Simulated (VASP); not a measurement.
# LiF (Fm-3m) in VASP: a series of runs

Runs on LiF. Level: PBE. Tasks: vibrations by perturbation theory, elastic constants.

Everything below comes from runs of VASP 6.6.1. Logs are shortened: lines on timing, memory, paths and dates and some standing lists are left out, and cuts for length are marked.

## (1) The cell of the first run

It takes space group Fm-3m (No. 225, cubic). Conventional cell: a = 4.068 Å, b = 4.068 Å, c = 4.068 Å, α = 90.00°, β = 90.00°, γ = 90.00°. Li (site symmetry m-3m) has 6 F at 2.03 Å within 2.7 Å. F (site symmetry m-3m) has 6 Li at 2.03 Å within 2.7 Å.

## (2) Vibrations by perturbation theory, PBE

Contents of INCAR:

```
SYSTEM = LiF
PREC = Accurate
ENCUT = 750
EDIFF = 1E-8
ISMEAR = 0
SIGMA = 0.01
LREAL = .False.
LASPH = .True.
NELM = 120
ALGO = Normal
ISIF = 2
LWAVE = .False.
LCHARG = .False.
GGA = PE
NBANDS = 12
IBRION = 8
NSW = 1
GGA_COMPAT = .False.
```

Contents of KPOINTS:

```
Automatic mesh
0
Gamma
  10 10 10
  0 0 0
```

Contents of POSCAR:

```
LiF
1.0
    0.0000000000      2.0338385521      2.0338385521
    2.0338385521      0.0000000000      2.0338385521
    2.0338385521      2.0338385521      0.0000000000
Li F
1 1
Direct
    0.0000000000      0.0000000000      0.0000000000
    0.5000000000      0.5000000000      0.5000000000
```

Potentials or basis: VASP PAW PBE potentials, release 64 (Li_sv, F).

Launch:

```console
$ cat potpaw_PBE.64/Li_sv/POTCAR potpaw_PBE.64/F/POTCAR > POTCAR
$ mpirun -np 1 vasp_std > vasp.out
```

OUTCAR:

```text
SYSTEM = LiF
   PREC = Accurate
   ENCUT = 750
   EDIFF = 1E-8
   ISMEAR = 0
   LREAL = .False.
   LASPH = .True.
   NELM = 120
   ISIF = 2
   GGA = PE
   IBRION = 8
   NSW = 1

 ion  position               nearest neighbor table
   1  0.000  0.000  0.000-   2 2.03   2 2.03   2 2.03   2 2.03   2 2.03   2 2.03
   2  0.500  0.500  0.500-   1 2.03   1 2.03   1 2.03   1 2.03   1 2.03   1 2.03

  LATTYP: Found a face centered cubic cell.
 ALAT       =     4.0676771042

  Lattice vectors:

 A1 = (   0.0000000000,   2.0338385521,   2.0338385521)
 A2 = (   2.0338385521,   0.0000000000,   2.0338385521)
 A3 = (   2.0338385521,   2.0338385521,   0.0000000000)

Analysis of symmetry for initial positions (statically):
=====================================================================
 Subroutine PRICEL returns:
 Original cell was already a primitive cell.

 Routine SETGRP: Setting up the symmetry group for a
 face centered cubic supercell.

 Subroutine GETGRP returns: Found 48 space group operations
 (whereof 48 operations were pure point group operations)
 out of a pool of 48 trial point group operations.

The static configuration has the point symmetry O_h .

Analysis of symmetry for dynamics (positions and initial velocities):
=====================================================================
 Subroutine PRICEL returns:
 Original cell was already a primitive cell.

 Routine SETGRP: Setting up the symmetry group for a
 face centered cubic supercell.

 Subroutine GETGRP returns: Found 48 space group operations
 (whereof 48 operations were pure point group operations)
 out of a pool of 48 trial point group operations.

The dynamic configuration has the point symmetry O_h .

 Subroutine INISYM returns: Found 48 space group operations
 (whereof 48 operations are pure point group operations),
 and found     1 'primitive' translations

----------------------------------------------------------------------------------------

                                     Primitive cell

  volume of cell :      16.8259

  direct lattice vectors                    reciprocal lattice vectors
     0.000000000  2.033838552  2.033838552    -0.245840556  0.245840556  0.245840556
     2.033838552  0.000000000  2.033838552     0.245840556 -0.245840556  0.245840556
     2.033838552  2.033838552  0.000000000     0.245840556  0.245840556 -0.245840556

  length of vectors
     2.876282064  2.876282064  2.876282064     0.425808333  0.425808333  0.425808333

  position of ions in fractional coordinates (direct lattice)
     0.000000000  0.000000000  0.000000000
     0.500000000  0.500000000  0.500000000

  ion indices of the primitive-cell ions
   primitive index   ion index
                 1           1
                 2           2

----------------------------------------------------------------------------------------

 KPOINTS: Automatic mesh

Automatic generation of k-mesh.
 Grid dimensions read from file:
 generate k-points for:   10   10   10

 Generating k-lattice:

  Cartesian coordinates                     Fractional coordinates (reciprocal lattice)
    -0.024584056  0.024584056  0.024584056     0.100000000  0.000000000  0.000000000
     0.024584056 -0.024584056  0.024584056     0.000000000  0.100000000  0.000000000
     0.024584056  0.024584056 -0.024584056     0.000000000  0.000000000  0.100000000

  Length of vectors
[... 87 lines left out ...]
 Gauss-broadening in eV      SIGMA  =   0.01
  energy-cutoff  :      750.00
  volume of cell :       16.83
 maximum number of plane-waves:       801
 NGX is ok and might be reduce to    28

--------------------------------------- Ionic step        1  -------------------------------------------

 number of electron      10.0000000 magnetization

 number of electron       9.9999999 magnetization

 Free energy of the ion-electron system (eV)
  ---------------------------------------------------
  ext. energy  EPLUGINS =         0.00000000
  ---------------------------------------------------
  free energy    TOTEN  =        -9.64511702 eV

  energy without entropy =       -9.64511702  energy(sigma->0) =       -9.64511702

 E-fermi :  -1.0511     XC(G=0):  -9.8420

 val. band max:       -1.2029846459   @ k =   0.0000   0.0000   0.0000
 cond. band min:       7.6196064912   @ k =   0.0000   0.0000   0.0000
 fundamental gap:      8.8225911371
 Fermi energy:        -1.0511060889

 k-point     1 :       0.0000    0.0000    0.0000
  band No.  band energies     occupation
      1     -42.1765      2.00000
      2     -21.0956      2.00000
      3      -1.2030      2.00000
      4      -1.2030      2.00000
      5      -1.2030      2.00000
      6       7.6196      0.00000
      7      22.3822      0.00000
      8      22.3822      0.00000
      9      22.3822      0.00000
     10      22.8371      0.00000
     11      22.8371      0.00000
     12      22.8371      0.00000
[... 331 lines left out ...]
 k-point    24 :       0.4000    0.3000    0.0000
  band No.  band energies     occupation
      1     -42.1238      2.00000
      2     -20.5979      2.00000
      3      -3.4310      2.00000
      4      -2.0377      2.00000
      5      -1.9306      2.00000
      6      11.6014      0.00000
      7      15.4069      0.00000
      8      17.0131      0.00000
      9      18.6376      0.00000
     10      19.7007      0.00000
     11      32.0481      0.00000
     12      33.1945      0.00000

 [... further k-points ...]

------------------------ aborting loop because EDIFF is reached ----------------------------------------

  FORCE on cell =-STRESS in cart. coord.  units (eV):
  Direction    XX          YY          ZZ          XY          YZ          ZX
  --------------------------------------------------------------------------------------
  -------------------------------------------------------------------------------------
  Total       -0.0706103     -0.0706103     -0.0706103      0.0000000      0.0000000     -0.0000000
  in kB       -6.7235592     -6.7235592     -6.7235592      0.0000000      0.0000000     -0.0000000
  external PRESSURE =      -6.7235592 kB  Pullay stress =       0.0000000 kB

 VOLUME and BASIS-vectors are now :
 -----------------------------------------------------------------------------
  energy-cutoff  :      750.00
  volume of cell :       16.83
      direct lattice vectors                 reciprocal lattice vectors
     0.000000000  2.033838552  2.033838552    -0.245840556  0.245840556  0.245840556
     2.033838552  0.000000000  2.033838552     0.245840556 -0.245840556  0.245840556
     2.033838552  2.033838552  0.000000000     0.245840556  0.245840556 -0.245840556

 POSITION                                       TOTAL-FORCE (eV/Angst)
 -----------------------------------------------------------------------------------
      0.00000      0.00000      0.00000         0.000000      0.000000      0.000000
      2.03384      2.03384      2.03384        -0.000000     -0.000000     -0.000000
 -----------------------------------------------------------------------------------
    total drift:                                0.000000      0.000000      0.000000

  FREE ENERGIE OF THE ION-ELECTRON SYSTEM (eV)
  ---------------------------------------------------
  free  energy   TOTEN  =        -9.6451170167 eV

  energy  without entropy=       -9.6451170167  energy(sigma->0) =       -9.64511702

[... ionic steps 2 to 3 ...]

--------------------------------------- Ionic step        4  -------------------------------------------

------------------------ aborting loop because EDIFF is reached ----------------------------------------

[... ionic steps 5 to 6 ...]

--------------------------------------- Ionic step        7  -------------------------------------------

 Free energy of the ion-electron system (eV)
  ---------------------------------------------------
  ---------------------------------------------------
  free energy    TOTEN  =        -0.52430192 eV

  energy without entropy =       -0.52430192

------------------------ aborting loop because EDIFF is reached ----------------------------------------

 INTERNAL STRAIN TENSOR  FOR ION    2  DIRECTION 1   (eV/Angst):
 -----------------------------------------------------------------------------
     0.00597 -0.00000  0.00000
     0.00000  0.00483  0.00000
    -0.00000  0.00000  0.00483

 INTERNAL STRAIN TENSOR FOR ION    2 for displacements in x,y,z  (eV/Angst):
          X           Y           Z          XY          YZ          ZX
  --------------------------------------------------------------------------------
  x     0.00000     0.00000     0.00000     0.00000     0.00000     0.00000
  y     0.00000     0.00000     0.00000     0.00000     0.00000     0.00000
  z     0.00000     0.00000     0.00000     0.00000     0.00000     0.00000

 SECOND DERIVATIVES (NOT SYMMETRIZED)
 ------------------------------------
               1X          1Y          1Z          2X          2Y          2Z
  1X    -1.335147    0.000000    0.000000    1.335147    0.000000    0.000000
  1Y     0.000000   -1.335147    0.000000    0.000000    1.335147    0.000000
  1Z     0.000000    0.000000   -1.335147    0.000000    0.000000    1.335147
  2X     1.345454    0.000000    0.000000   -1.345454    0.000000    0.000000
  2Y     0.000000    1.345454    0.000000    0.000000   -1.345454    0.000000
  2Z     0.000000    0.000000    1.345454    0.000000    0.000000   -1.345454

 Eigenvectors and eigenvalues of the dynamical matrix
 ----------------------------------------------------

   1 f  =    7.991123 THz    50.209705 2PiTHz  266.555160 cm-1    33.048613 meV
             X         Y         Z           dx          dy          dz
      0.000000  0.000000  0.000000     0.853785   -0.000000    0.000000
      2.033839  2.033839  2.033839    -0.520625    0.000000    0.000000
[... 21 lines left out ...]
   6 f/i=    0.013657 THz     0.085810 2PiTHz    0.455553 cm-1     0.056481 meV
             X         Y         Z           dx          dy          dz
      0.000000  0.000000  0.000000    -0.433102    0.284014    0.052995
      2.033839  2.033839  2.033839    -0.710255    0.465762    0.086908

--------------------------------------------------------------------------------------------------------

 ELASTIC MODULI CONTR FROM IONIC RELAXATION (kBar)
 Direction    XX          YY          ZZ          XY          YZ          ZX
 --------------------------------------------------------------------------------
 XX           0.0000      0.0000      0.0000      0.0000      0.0000      0.0000
 YY           0.0000      0.0000      0.0000      0.0000      0.0000      0.0000
 ZZ           0.0000      0.0000      0.0000      0.0000      0.0000      0.0000
 XY           0.0000      0.0000      0.0000      0.0000      0.0000      0.0000
 YZ           0.0000      0.0000      0.0000      0.0000      0.0000      0.0000
 ZX           0.0000      0.0000      0.0000      0.0000      0.0000      0.0000
 --------------------------------------------------------------------------------
```

It took 3.1 min on 1 thread of Intel Xeon 8481C, shared host; peak memory 0.22 GiB.

Results:

```yaml
Highest_phonon_frequency_at_Γ_LO-TO_splitting_left_out: 267 cm⁻¹
```

Phonon frequencies in cm⁻¹ (negative: imaginary):
```csv
q point,frequencies
"(0.000, 0.000, 0.000)",0 0 0 267 267 267
```

## (3) Elastic constants, PBE

Contents of INCAR:

```
PREC = Accurate
ENCUT = 750
EDIFF = 1E-8
ISMEAR = 0
SIGMA = 0.01
LREAL = F
LASPH = T
NELM = 120
ALGO = Normal
ISIF = 3
LWAVE = F
LCHARG = T
GGA = PE
IBRION = 6
NFREE = 2
POTIM = 0.015
NSW = 1
GGA_COMPAT = F
```

Contents of KPOINTS:

```
Automatic mesh
0
Gamma
  10 10 10
```

POSCAR is that of step 2.

Potentials or basis: VASP PAW PBE potentials, release 64 (Li_sv, F).

Launch:

```console
$ cat potpaw_PBE.64/Li_sv/POTCAR potpaw_PBE.64/F/POTCAR > POTCAR
$ mpirun -np 1 vasp_std > vasp.out
```

Wall time 6.5 min (1 thread of Intel Xeon (Emerald Rapids), shared host); peak memory 0.27 GiB.

The run converged. Its results:

| Item | Value |
| --- | --- |
| Elastic constants C11, C12, C44 | 113, 46, 62 GPa |
| Voigt bulk modulus | 69 GPa |
| Highest phonon frequency at Γ, LO-TO splitting left out | 267 cm⁻¹ |

Phonon frequencies in cm⁻¹ (negative: imaginary):
```csv
q point,frequencies
"(0.000, 0.000, 0.000)",0 0 0 267 267 267
```

Elastic tensor in Voigt notation (GPa, in the Cartesian axes of the cell as first typed):
```
113  46  46   0   0   0
 46 113  46   0   0   0
 46  46 113   0   0   0
  0   0   0  62   0   0
  0   0   0   0  62   0
  0   0   0   0   0  62
```

Clamped-ion elastic tensor (GPa):
```
113  46  46   0   0   0
 46 113  46   0   0   0
 46  46 113   0   0   0
  0   0   0  62   0   0
  0   0   0   0  62   0
  0   0   0   0   0  62
```

Note on the elastic constants: the cell is under a tension of 0.67 GPa (a pressure of −0.67 GPa), the mean of the first three numbers on the first "in kB" line of OUTCAR. That line isn't among those quoted here. By convention, VASP's IBRION = 6 tables give the curvature of the energy in logarithmic strain, while the moduli and stability follow from the slopes of stress against strain. In a stressed cell the two differ by the pressure in the nine constants of the upper-left block (C11, C12, …, C33). So 0.67 GPa was taken from those nine, and the others, such as C44, are unchanged. That makes C11 113 GPa in place of 114.
